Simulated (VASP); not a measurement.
# SiC (P6_3mc) in VASP: elastic constants with PBE

Aim: the elastic constants of SiC with PBE.

Program: VASP 6.6.1. These are calculated values, not measurements. Logs are shortened: lines on timing, memory, paths and dates and some standing lists are left out, and cuts for length are marked.

### Step 1. The cell of the first run

It takes space group P6_3mc (No. 186, hexagonal). The conventional cell has a = 3.069 Å, b = 3.069 Å, c = 5.036 Å, α = 90.00°, β = 90.00°, γ = 120.00°. Si (site symmetry 3m) has 4 C at 1.88 to 1.89 Å within 2.5 Å. Within 2.5 Å of C (site symmetry 3m) lie 4 Si at 1.88 to 1.89 Å.

### Step 2. Elastic constants, PBE

Input file INCAR:

```
PREC = Accurate
ENCUT = 600
EDIFF = 1E-8
ISMEAR = 0
SIGMA = 0.01
LREAL = F
LASPH = T
NELM = 100
ALGO = Normal
ISIF = 3
LWAVE = F
LCHARG = F
GGA = PE
NBANDS = 16
IBRION = 6
NFREE = 2
POTIM = 0.015
NSW = 1
```

Input file KPOINTS:

```
regular mesh
0
Gamma
  12 12 6
```

Input file POSCAR:

```
SiC
1.0
    3.0690866493      0.0000000000      0.0000000000
   -1.5345433246      2.6579070047      0.0000000000
    0.0000000000      0.0000000000      5.0359165340
Si C
2 2
Direct
    0.3333333333      0.6666666667      0.0045966520
    0.6666666667      0.3333333333      0.5045966520
    0.3333333333      0.6666666667      0.3804033480
    0.6666666667      0.3333333333      0.8804033480
```

Potentials or basis: VASP PAW PBE potentials, release 64 (Si, C).

Started as:

```bash
> cat potpaw_PBE.64/Si/POTCAR potpaw_PBE.64/C/POTCAR > POTCAR
> mpirun -np 1 vasp_std > vasp.out
```

OUTCAR:

```text
PREC = Accurate
   ENCUT = 600
   EDIFF = 1E-8
   ISMEAR = 0
   LREAL = F
   LASPH = T
   NELM = 100
   ISIF = 3
   GGA = PE
   IBRION = 6
   NFREE = 2
   POTIM = 0.015
   NSW = 1

 ion  position               nearest neighbor table
   1  0.333  0.667  0.005-   4 1.88   4 1.88   4 1.88   3 1.89   2 3.08   2 3.08   2 3.08   2 3.08
                             2 3.08   2 3.08
   2  0.667  0.333  0.505-   3 1.88   3 1.88   3 1.88   4 1.89   1 3.08   1 3.08   1 3.08   1 3.08
                             1 3.08   1 3.08
   3  0.333  0.667  0.380-   2 1.88   2 1.88   2 1.88   1 1.89
   4  0.667  0.333  0.880-   1 1.88   1 1.88   1 1.88   2 1.89

  LATTYP: Found a hexagonal cell.
 ALAT       =     3.0690866493
 C/A-ratio  =     1.6408518590

  Lattice vectors:

 A1 = (   3.0690866493,   0.0000000000,   0.0000000000)
 A2 = (  -1.5345433246,   2.6579070047,   0.0000000000)
 A3 = (   0.0000000000,   0.0000000000,   5.0359165340)

Analysis of symmetry for initial positions (statically):
=====================================================================
 Subroutine PRICEL returns:
 Original cell was already a primitive cell.

 Routine SETGRP: Setting up the symmetry group for a
 hexagonal supercell.

 Subroutine GETGRP returns: Found 12 space group operations
 (whereof  6 operations were pure point group operations)
 out of a pool of 24 trial point group operations.

The static configuration has the point symmetry C_3v.
 The point group associated with its full space group is C_6v.

Analysis of symmetry for dynamics (positions and initial velocities):
=====================================================================
 Subroutine PRICEL returns:
 Original cell was already a primitive cell.

 Routine SETGRP: Setting up the symmetry group for a
 hexagonal supercell.

 Subroutine GETGRP returns: Found 12 space group operations
 (whereof  6 operations were pure point group operations)
 out of a pool of 24 trial point group operations.

The dynamic configuration has the point symmetry C_3v.
 The point group associated with its full space group is C_6v.

 Subroutine INISYM returns: Found 12 space group operations
 (whereof  6 operations are pure point group operations),
 and found     1 'primitive' translations

----------------------------------------------------------------------------------------

                                     Primitive cell

  volume of cell :      41.0797

  direct lattice vectors                    reciprocal lattice vectors
     3.069086649  0.000000000  0.000000000     0.325829836  0.188117944  0.000000000
    -1.534543325  2.657907005  0.000000000     0.000000000  0.376235887  0.000000000
     0.000000000  0.000000000  5.035916534     0.000000000  0.000000000  0.198573585

  length of vectors
     3.069086649  3.069086649  5.035916534     0.376235887  0.376235887  0.198573585

  position of ions in fractional coordinates (direct lattice)
     0.333333333  0.666666667  0.004596652
     0.666666667  0.333333333  0.504596652
     0.333333333  0.666666667  0.380403348
     0.666666667  0.333333333  0.880403348

  ion indices of the primitive-cell ions
   primitive index   ion index
                 1           1
                 2           2
                 3           3
                 4           4

----------------------------------------------------------------------------------------

 KPOINTS: regular mesh

Automatic generation of k-mesh.
 Grid dimensions read from file:
 generate k-points for:   12   12    6

 Generating k-lattice:

  Cartesian coordinates                     Fractional coordinates (reciprocal lattice)
     0.027152486  0.015676495  0.000000000     0.083333333 -0.000000000  0.000000000
     0.000000000  0.031352991  0.000000000     0.000000000  0.083333333  0.000000000
     0.000000000  0.000000000  0.033095598     0.000000000  0.000000000  0.166666667

  Length of vectors
     0.031352991  0.031352991  0.033095598

  Shift w.r.t. Gamma in fractional coordinates (k-lattice)
     0.000000000  0.000000000  0.000000000

 Subroutine IBZKPT returns following result:
 ===========================================
[... 68 lines left out ...]
     AMIX_MAG =   1.60;   BMIX_MAG =  1.00
  volume/ion in A,a.u.               =      10.27        69.30
  Fermi-wavevector in a.u.,A,eV,Ry     =   1.195563  2.259286 19.447760  1.429370
  Thomas-Fermi vector in A             =   2.331525
   LORBIT       =      0    0 simple, 1 ext, 2 COOP (PROOUT), +10 PAW based schemes
   GGA     = PE    functional components
   LHFCALC =     F    Hartree Fock is set to
   AEXX    =    0.0000 exact exchange contribution
   IVDW    =     0    specifies the selected vdW correction
   LEPSILON=     F    determine dielectric tensor
   LRPA    =     F    only Hartree local field effects (RPA)
 finite differences with symmetry
 non-spin polarized calculation
 Gauss-broadening in eV      SIGMA  =   0.01
  energy-cutoff  :      600.00
  volume of cell :       41.08
 maximum number of plane-waves:      1398
 NGX is ok and might be reduce to    28
   NGX = 13   NGY = 13   NGZ = 21

--------------------------------------- Ionic step        1  -------------------------------------------

 number of electron      16.0000000 magnetization

 Free energy of the ion-electron system (eV)
  ---------------------------------------------------
  ext. energy  EPLUGINS =         0.00000000
  ---------------------------------------------------
  free energy    TOTEN  =       -30.09892494 eV

  energy without entropy =      -30.09892494  energy(sigma->0) =      -30.09892494

------------------------ aborting loop because EDIFF is reached ----------------------------------------

  FORCE on cell =-STRESS in cart. coord.  units (eV):
  Direction    XX          YY          ZZ          XY          YZ          ZX
  --------------------------------------------------------------------------------------
  -------------------------------------------------------------------------------------
  Total        1.2313088      1.2313088      1.2326235      0.0000000      0.0000000     -0.0000000
  in kB       48.0230927     48.0230927     48.0743655      0.0000000      0.0000000     -0.0000000
  external PRESSURE =      48.0401837 kB  Pullay stress =       0.0000000 kB
[... 95 lines left out ...]
  FREE ENERGIE OF THE ION-ELECTRON SYSTEM (eV)
  ---------------------------------------------------
  free  energy   TOTEN  =       -30.0634847043 eV

  energy  without entropy=      -30.0634847043  energy(sigma->0) =      -30.06348470

[... ionic steps 4 to 18 ...]

--------------------------------------- Ionic step       19  -------------------------------------------

 number of electron      15.9999999 magnetization

------------------------ aborting loop because EDIFF is reached ----------------------------------------
[... 71 lines left out ...]
--------------------------------------- Ionic step       21  -------------------------------------------

 number of electron      16.0000000 magnetization

 Free energy of the ion-electron system (eV)
  ---------------------------------------------------
  ext. energy  EPLUGINS =         0.00000000
  ---------------------------------------------------
  free energy    TOTEN  =       -30.09610565 eV

  energy without entropy =      -30.09610565  energy(sigma->0) =      -30.09610565

 E-fermi :   8.4499     XC(G=0): -11.3806

 val. band max:        8.3579464546   @ k =   0.0000   0.0000   0.0000
 cond. band min:      10.5679905445   @ k =   0.3333   0.3333   0.0000
 fundamental gap:      2.2100440899
 Fermi energy:         8.4499200349

 k-point     1 :       0.0000    0.0000    0.0000
  band No.  band energies     occupation
      1      -7.2863      2.00000
      2      -3.6815      2.00000
      3      -0.4251      2.00000
      4       7.0301      2.00000
      5       7.0301      2.00000
      6       8.1825      2.00000
[... 433 lines left out ...]
      3       0.9808      2.00000
      4       2.6642      2.00000
      5       3.5656      2.00000
      6       5.4883      2.00000
[... 8 lines left out ...]
     15      19.6941      0.00000
     16      20.4606      0.00000

 [... further k-points ...]

------------------------ aborting loop because EDIFF is reached ----------------------------------------

  FORCE on cell =-STRESS in cart. coord.  units (eV):
  Direction    XX          YY          ZZ          XY          YZ          ZX
  --------------------------------------------------------------------------------------
  -------------------------------------------------------------------------------------
  Total        1.1523927      1.1523927      1.3949837      0.0000000      0.0000000     -0.0000000
  in kB       44.9452320     44.9452320     54.4066852      0.0000000      0.0000000     -0.0000000
  external PRESSURE =      48.0990498 kB  Pullay stress =       0.0000000 kB
[... 19 lines left out ...]
  FREE ENERGIE OF THE ION-ELECTRON SYSTEM (eV)
  ---------------------------------------------------
  free  energy   TOTEN  =       -30.0961056475 eV

  energy  without entropy=      -30.0961056475  energy(sigma->0) =      -30.09610565

 INTERNAL STRAIN TENSORS FROM STRAINED CELLS
 ============================================

 INTERNAL STRAIN TENSOR FOR ION    1 for displacements in x,y,z  (eV/Angst):
          X           Y           Z          XY          YZ          ZX
  --------------------------------------------------------------------------------
  x    -0.00000     0.00000    -0.00000    -8.18474    -0.00000    -6.08979
  y    -8.21463     8.24720     0.00000    -0.00003    -6.08370    -0.00001
  z    -5.34068    -5.34958    10.24269    -0.00010    -0.00335    -0.00002

 INTERNAL STRAIN TENSORS FROM DISPLACED ATOMS
 ============================================

 INTERNAL STRAIN TENSOR FOR ION    1 for displacements in x,y,z  (eV/Angst):
          X           Y           Z          XY          YZ          ZX
  --------------------------------------------------------------------------------
  x    -0.00000     0.00000     0.00000    -8.20185    -0.00000    -6.09047
  y    -8.20185     8.20185     0.00000     0.00000    -6.09047    -0.00000
  z    -5.32621    -5.32621    10.18074    -0.00000     0.00000     0.00000

 INTERNAL STRAIN TENSOR FOR ION    4 for displacements in x,y,z  (eV/Angst):
          X           Y           Z          XY          YZ          ZX
  --------------------------------------------------------------------------------
  x     0.00000    -0.00000    -0.00000     9.94784     0.00000     6.09138
  y     9.94784    -9.94784     0.00000    -0.00000     6.09138     0.00000
  z     5.32759     5.32759   -10.18228     0.00000    -0.00000     0.00000

 Eigenvectors and eigenvalues of the dynamical matrix
 ----------------------------------------------------

   1 f  =   25.077904 THz   157.569121 2PiTHz  836.508852 cm-1   103.713833 meV
             X         Y         Z           dx          dy          dz
     -0.000000  1.771938  0.023148     0.000000    0.000000   -0.000332
      1.534543  0.885969  2.541107     0.000000    0.000000    0.000332
     -0.000000  1.771938  1.915680    -0.000000   -0.000000   -0.707107
      1.534543  0.885969  4.433638    -0.000000   -0.000000    0.707107
[... 71 lines left out ...]
  12 f/i=    0.000359 THz     0.002258 2PiTHz    0.011985 cm-1     0.001486 meV
             X         Y         Z           dx          dy          dz
     -0.000000  1.771938  0.023148     0.000000   -0.000000    0.591790
      1.534543  0.885969  2.541107     0.000000   -0.000000    0.591790
     -0.000000  1.771938  1.915680     0.000000   -0.000000    0.387021
      1.534543  0.885969  4.433638     0.000000   -0.000000    0.387021

--------------------------------------------------------------------------------------------------------

 ELASTIC MODULI CONTR FROM IONIC RELAXATION (kBar)
 Direction    XX          YY          ZZ          XY          YZ          ZX
 --------------------------------------------------------------------------------
 XX        -512.7818    270.8135    231.2418     -0.0000      0.0000     -0.0000
 YY         270.8135   -512.7818    231.2418     -0.0000     -0.0000      0.0000
 ZZ         231.2418    231.2418   -441.9815      0.0000      0.0000     -0.0000
 XY          -0.0000     -0.0000      0.0000   -391.7977     -0.0000      0.0000
 YZ           0.0000     -0.0000      0.0000     -0.0000   -146.8829     -0.0000
 ZX          -0.0000      0.0000     -0.0000     -0.0000     -0.0000   -146.8829
 --------------------------------------------------------------------------------

 TOTAL ELASTIC MODULI (kBar)
 Direction    XX          YY          ZZ          XY          YZ          ZX
 --------------------------------------------------------------------------------
 XX        5144.6578   1132.1132    572.1561      0.0000      0.0000     -0.0000
 YY        1132.1132   5144.6578    572.1561      0.0000     -0.0000      0.0000
 ZZ         572.1561    572.1561   5573.4294      0.0000      0.0000     -0.0000
 XY           0.0000      0.0000      0.0000   2006.2723     -0.0000      0.0000
 YZ           0.0000     -0.0000      0.0000     -0.0000   1533.5465      0.0000
 ZX          -0.0000      0.0000     -0.0000     -0.0000      0.0000   1533.5465
 --------------------------------------------------------------------------------
```

Run time: 54 min. Hardware: 1 thread of Intel Xeon 8259CL, shared host; peak memory 0.58 GiB.

What came out:

| Property | Result |
| --- | --- |
| Voigt bulk modulus | 232 GPa |
| Highest phonon frequency at Γ, LO-TO splitting left out | 837 cm⁻¹ |

Phonon frequencies in cm⁻¹ (negative: imaginary):
```tsv
q point	frequencies
(0.000, 0.000, 0.000)	0 0 0 256 256 596 765 765 769 798 798 837
```

Elastic tensor in Voigt notation (GPa, in the Cartesian axes of the cell as first typed):
```
519 118  62   0   0   0
118 519  62   0   0   0
 62  62 562   0   0   0
  0   0   0 153   0   0
  0   0   0   0 153   0
  0   0   0   0   0 201
```

Clamped-ion elastic tensor (GPa):
```
571  91  39   0   0   0
 91 571  39   0   0   0
 39  39 606   0   0   0
  0   0   0 168   0   0
  0   0   0   0 168   0
  0   0   0   0   0 240
```

Note on the elastic constants: the cell is under a pressure of 4.8 GPa, the mean of the first three numbers on the first "in kB" line of OUTCAR. By the convention of its IBRION = 6 tables, VASP leaves the pressure out of the nine constants of the upper-left block (C11, C12, …, C33). The slopes of stress against strain, which give the moduli and decide stability, include it. So 4.8 GPa was added to those nine, and the others, such as C44, are unchanged. That makes C11 519 GPa in place of 514, and the Voigt bulk modulus 232 GPa in place of 227. The table in the OUTCAR excerpt is as VASP printed it.

Caveat: the cell is under stress, which shifts elastic constants.
